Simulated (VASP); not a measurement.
# Cu2Au in VASP: single point with PBE

Aim: the single point of Cu2Au with PBE.

Program: VASP 6.6.1. These are calculated values, not measurements. Logs are shortened: lines on timing, memory, paths and dates and some standing lists are left out, and cuts for length are marked.

## 1. The cell of the first run

The cell holds a sheet with vacuum, 3 atoms: a = 2.693 Å, b = 2.693 Å, c = 30.661 Å, α = 90.00°, β = 90.00°, γ = 90.00°.

The cell was generated, and may not be a known phase.

## 2. Single point, PBE

INCAR reads:

```
PREC = Accurate
ENCUT = 520
EDIFF = 1E-6
ISMEAR = 0
SIGMA = 0.1
LREAL = F
LASPH = T
NELM = 120
ALGO = Normal
ISIF = 2
LWAVE = F
LCHARG = F
LDIPOL = T
IDIPOL = 3
DIPOL = 0.5 0.5 0.294
GGA = PE
NBANDS = 24
GGA_COMPAT = F
NELMDL = -8
```

KPOINTS reads:

```
Automatic mesh
0
Gamma
  6 6 1
```

POSCAR reads:

```
Cu2Au
1.0
    2.6926429962      0.0000000000      0.0000000000
    0.0000000000      2.6926429962      0.0000000000
    0.0000000000      0.0000000000     30.6614840800
Cu Au
2 1
Direct
    1.0000000000      0.5000000000      0.3668413751
    0.5000000000      1.0000000000      0.2202143576
    1.0000000000      0.0000000000      0.2935278663
```

Potentials or basis: VASP PAW PBE potentials, release 64 (Cu, Au).

Run with:

```bash
cat potpaw_PBE.64/Cu/POTCAR potpaw_PBE.64/Au/POTCAR > POTCAR
mpirun -np 1 vasp_std > vasp.out
```

OUTCAR:

```text
PREC = Accurate
   ENCUT = 520
   EDIFF = 1E-6
   ISMEAR = 0
   LREAL = F
   LASPH = T
   NELM = 120
   ISIF = 2
   GGA = PE
   NELMDL = -8

 ion  position               nearest neighbor table
   1  0.000  0.500  0.367-   3 2.62   3 2.62
   2  0.500  0.000  0.220-   3 2.62   3 2.62
   3  0.000  0.000  0.294-   2 2.62   2 2.62   1 2.62   1 2.62

  LATTYP: Found a simple tetragonal cell.
 ALAT       =     2.6926429962
 C/A-ratio  =    11.3871330597

  Lattice vectors:

 A1 = (   2.6926429962,   0.0000000000,   0.0000000000)
 A2 = (   0.0000000000,   2.6926429962,   0.0000000000)
 A3 = (   0.0000000000,   0.0000000000,  30.6614840800)

Analysis of symmetry for initial positions (statically):
=====================================================================
 Subroutine PRICEL returns:
 Original cell was already a primitive cell.

 Routine SETGRP: Setting up the symmetry group for a
 simple tetragonal supercell.

 Subroutine GETGRP returns: Found  8 space group operations
 (whereof  4 operations were pure point group operations)
 out of a pool of 16 trial point group operations.

The static configuration has the point symmetry C_2v.
 The point group associated with its full space group is D_2d.

Analysis of symmetry for dynamics (positions and initial velocities):
=====================================================================
 Subroutine PRICEL returns:
 Original cell was already a primitive cell.

 Routine SETGRP: Setting up the symmetry group for a
 simple tetragonal supercell.

 Subroutine GETGRP returns: Found  8 space group operations
 (whereof  4 operations were pure point group operations)
 out of a pool of 16 trial point group operations.

The dynamic configuration has the point symmetry C_2v.
 The point group associated with its full space group is D_2d.

 Subroutine INISYM returns: Found  8 space group operations
 (whereof  4 operations are pure point group operations),
 and found     1 'primitive' translations

----------------------------------------------------------------------------------------

                                     Primitive cell

  volume of cell :     222.3058

  direct lattice vectors                    reciprocal lattice vectors
     2.692642996  0.000000000  0.000000000     0.371382319  0.000000000  0.000000000
     0.000000000  2.692642996  0.000000000     0.000000000  0.371382319  0.000000000
     0.000000000  0.000000000 30.661484080     0.000000000  0.000000000  0.032614207
[... 76 lines left out ...]
   NFREE  =      0    steps in history (QN), initial steepest desc. (CG)
   ISIF   =      2    stress and relaxation
   ISYM   =      2    0-nonsym 1-usesym 2-fastsym
   POTIM  = 0.5000    time-step for ionic-motion
   TEBEG  =    0.0;   TEEND  =   0.0 temperature during run
   PSTRESS=    0.0 pullay stress
   NELECT =      33.0000    total number of electrons
   NUPDOWN=      -1.0000    fix difference up-down
   EMIN   =  10.00;   EMAX   =-10.00  energy-range for DOS
   EFERMI =   0.00;   METHOD = LEGACY
   ISMEAR =     0;   SIGMA  =   0.10  broadening in eV -4-tet -1-fermi 0-gaus
   EFERMI_NEDOS =   21; number of points for ismear=-14 and -15
   IALGO  =     38    algorithm
   IMIX   =      4    mixing-type and parameters
     AMIX     =   0.40;   BMIX     =  1.00
     AMIX_MAG =   1.60;   BMIX_MAG =  1.00
  volume/ion in A,a.u.               =      74.10       500.06
  Fermi-wavevector in a.u.,A,eV,Ry     =   0.866821  1.638053 10.223118  0.751378
  Thomas-Fermi vector in A             =   1.985265
   LORBIT       =      0    0 simple, 1 ext, 2 COOP (PROOUT), +10 PAW based schemes
   GGA     = PE    functional components
   LHFCALC =     F    Hartree Fock is set to
   AEXX    =    0.0000 exact exchange contribution
   IVDW    =     0    specifies the selected vdW correction
   LEPSILON=     F    determine dielectric tensor
   LRPA    =     F    only Hartree local field effects (RPA)
 non-spin polarized calculation
 Gauss-broadening in eV      SIGMA  =   0.10
  energy-cutoff  :      520.00
  volume of cell :      222.31
 maximum number of plane-waves:      6072
   NGX = 11   NGY = 11   NGZ =115

 dipolmoment           0.000000      0.000000      0.000003 electrons x Angstroem

 number of electron      32.9999994 magnetization

 dipolmoment           0.000000      0.000000     -0.000004 electrons x Angstroem

 Free energy of the ion-electron system (eV)
  ---------------------------------------------------
  ext. energy  EPLUGINS =         0.00000000
  ---------------------------------------------------
  free energy    TOTEN  =        -8.85181181 eV

  energy without entropy =       -8.84681843  energy(sigma->0) =       -8.84931512

 E-fermi :  -2.2499     XC(G=0):  -3.1346

 val. band max:       -2.6239178373   @ k =   0.5000   0.0000   0.0000
 cond. band min:      -2.2022544412   @ k =   0.1667   0.1667   0.0000
 fundamental gap:      0.4216633961
 Fermi energy:        -2.2499480619

 k-point     1 :       0.0000    0.0000    0.0000
  band No.  band energies     occupation
      1     -10.5800      2.00000
      2      -8.8380      2.00000
      3      -8.2696      2.00000
      4      -7.4014      2.00000
      5      -5.5215      2.00000
      6      -5.5215      2.00000
[... 259 lines left out ...]
     23       6.0671      0.00000
     24       7.5048      0.00000

------------------------ aborting loop because EDIFF is reached ----------------------------------------

 vacuum level on the upper side and lower side of the slab       (xc-potential included)        -0.008        -0.007

  FORCE on cell =-STRESS in cart. coord.  units (eV):
  Direction    XX          YY          ZZ          XY          YZ          ZX
  --------------------------------------------------------------------------------------
  -------------------------------------------------------------------------------------
  Total       -1.7181757     -1.7181757      0.5651482      0.0000000      0.0000000      0.0000000
  in kB      -12.3830444    -12.3830444      4.0730730      0.0000000      0.0000000      0.0000000
  external PRESSURE =      -6.8976719 kB  Pullay stress =       0.0000000 kB

 VOLUME and BASIS-vectors are now :
 -----------------------------------------------------------------------------
  energy-cutoff  :      520.00
  volume of cell :      222.31
      direct lattice vectors                 reciprocal lattice vectors
     2.692642996  0.000000000  0.000000000     0.371382319  0.000000000  0.000000000
     0.000000000  2.692642996  0.000000000     0.000000000  0.371382319  0.000000000
     0.000000000  0.000000000 30.661484080     0.000000000  0.000000000  0.032614207

 POSITION                                       TOTAL-FORCE (eV/Angst)
 -----------------------------------------------------------------------------------
      0.00000      1.34632     11.24790         0.000000      0.000000      0.132276
      1.34632      0.00000      6.75210         0.000000      0.000000     -0.132276
      0.00000      0.00000      9.00000         0.000000      0.000000     -0.000000
 -----------------------------------------------------------------------------------
    total drift:                               -0.000000     -0.000000     -0.000278

  FREE ENERGIE OF THE ION-ELECTRON SYSTEM (eV)
  ---------------------------------------------------
  free  energy   TOTEN  =        -8.8518118128 eV

  energy  without entropy=       -8.8468184327  energy(sigma->0) =       -8.84931512

 vacuum level on the upper side and lower side of the slab         2.413         2.414
```

OSZICAR:

```text
N       E                     dE             d eps       ncg     rms          rms(c)
DAV:   1     0.246212734003E+03    0.24621E+03   -0.12052E+04   480   0.118E+03
DAV:   2     0.141963511993E+02   -0.23202E+03   -0.21317E+03   504   0.272E+02
DAV:   3    -0.909513330820E+01   -0.23291E+02   -0.19953E+02   688   0.952E+01
[... 14 lines left out ...]
DAV:  18    -0.885176279870E+01   -0.30504E-04   -0.90510E-06   504   0.309E-02    0.540E-03
DAV:  19    -0.885179307757E+01   -0.30279E-04   -0.23794E-06   360   0.141E-02    0.114E-03
DAV:  20    -0.885180218537E+01   -0.91078E-05   -0.83686E-07   368   0.617E-03    0.181E-03
DAV:  21    -0.885181085061E+01   -0.86652E-05   -0.50941E-07   344   0.724E-03    0.327E-04
DAV:  22    -0.885181181277E+01   -0.96216E-06   -0.79326E-08   400   0.225E-03
   1 F= -.88518118E+01 E0= -.88493151E+01  d E =-.499338E-02
```

stdout:

```text
POSCAR found type information on POSCAR CuAu
 POSCAR found :  2 types and       3 ions
 scaLAPACK will be used
 LDA part: xc-table for (Slater+PW92), standard interpolation
 POSCAR, INCAR and KPOINTS ok, starting setup
 FFT: planning ... GRIDC
 FFT: planning ... GRID_SOFT
 FFT: planning ... GRID
 WAVECAR not read
 entering main loop
```

Run time: 2.2 min. Hardware: 1 thread of Intel Xeon 8481C, shared host; peak memory 0.32 GiB.

Results:

- Free energy: -8.8518 eV
- Largest force: 0.132 eV/Å
- Band gap on the k mesh: zero (an odd number of electrons rules out a gap without spin polarisation)

Forces in eV/Å, atoms in the order of the input:
```
Cu   0.000  0.000  0.132
Cu   0.000  0.000 -0.132
Au   0.000  0.000  0.000
```

Levels at points of the mesh, in eV from the Fermi level:
```tsv
k point	band 14	band 15	band 16	band 17	band 18	band 19
(0.00, 0.00, 0.00)	-1.32	-1.30	-1.30	-1.30	-1.04	0.65
(0.50, 0.00, 0.00)	-1.43	-1.30	-0.37	0.64	1.39	2.17
(0.50, 0.50, 0.00)	-1.00	-0.80	4.35	4.35	4.41	4.88
```

Caveat: the k points lie up to 0.39 Å⁻¹ apart, too coarse for converged energies and pressures of a metal; spin-orbit coupling is left out, which moves the levels of the heavy elements.

The gap in the log of VASP goes by the Fermi energy; the results here count the filled bands.